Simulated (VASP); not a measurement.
Set up this calculation in VASP 6.6.1, as the native input.

```yaml
Task: single point
Functional: LDA
Potentials_or_basis: VASP PAW LDA potentials, release 64 (Na_pv)
Cutoff: 500 eV
k_mesh: 12 × 12 × 12
Occupations: gaussian, width 0.1 eV
Spin: no spin polarisation
Dipole_correction: no
Further_INCAR_settings: ALGO = Normal; EDIFF = 1e-06; NBANDS = 10
```

The structure of Na lies in POSCAR:

```
Na
1.0
   -2.0274693444      2.0274693444      2.0274693444
    2.0274693444     -2.0274693444      2.0274693444
    2.0274693444      2.0274693444     -2.0274693444
Na
1
Direct
    0.0000000000      0.0000000000      0.0000000000
```

These files were run (other wordings do the same):

INCAR

```
SYSTEM = Na
PREC = Accurate ; ENCUT = 500
EDIFF = 1E-6 ; ISMEAR = 0
SIGMA = 0.1 ; LREAL = .FALSE.
LASPH = .TRUE. ; NELM = 120
ALGO = Normal ; ISIF = 2
LWAVE = .FALSE. ; LCHARG = .FALSE.
GGA = CA ; NBANDS = 10
GGA_COMPAT = .FALSE.
```

KPOINTS

```
Automatic mesh
0
G
  12 12 12
  0 0 0
```

Potentials or basis: VASP PAW LDA potentials, release 64 (Na_pv).

Launch:

```sh
$ cat potpaw_LDA.64/Na_pv/POTCAR > POTCAR
$ mpirun -np 1 vasp_std > vasp.out
```

It gave:

```yaml
Pressure: -0.1 GPa
Band_gap_on_the_k_mesh: zero (an odd number of electrons rules out a gap without spin polarisation)
```

It took 13 s on 1 thread of Intel(R) Xeon(R) Processor (Emerald Rapids), with other jobs on the host, peak memory 0.14 GiB.
